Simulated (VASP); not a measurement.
Crystal: LiH.

```
CELL_PARAMETERS angstrom
0.00000 1.95713 2.00299
1.95713 0.00000 2.00299
1.95713 1.95713 0.00000
ATOMIC_POSITIONS crystal
Li 0.00000 0.00000 0.00000
H 0.50000 0.50000 0.50000
```

This cell differs from its parent crystal: biaxial xy strain -2.3%.

Base run:

- Program: VASP 6.6.1
- Functional: PBE
- Potentials or basis: VASP PAW PBE potentials, release 64 (Li_sv, H)
- Cutoff: 520 eV
- k mesh: 10 × 10 × 10
- Occupations: fermi-dirac, width 0.02 eV
- Spin: no spin polarisation

Its results: band gap on the k mesh 2.67 eV (least direct gap 2.85 eV).

Question: The run is repeated on the same cell with these changes: functional from PBE to r2SCAN; occupations from fermi-dirac, width 0.02 eV to gaussian, width 0.01 eV. What comes out?

Answer: Band gap on the k mesh 3.27 eV (least direct gap 3.45 eV).

A k mesh can miss the band edges.

Wall times with 2 atoms in the input: PBE single point, 7.7 s; r2SCAN single point, 38 s. They ran on one MPI rank of Intel Xeon 6975P-C (Granite Rapids). This isn't a like-for-like benchmark. The hosts were shared with other jobs, which can slow a run.
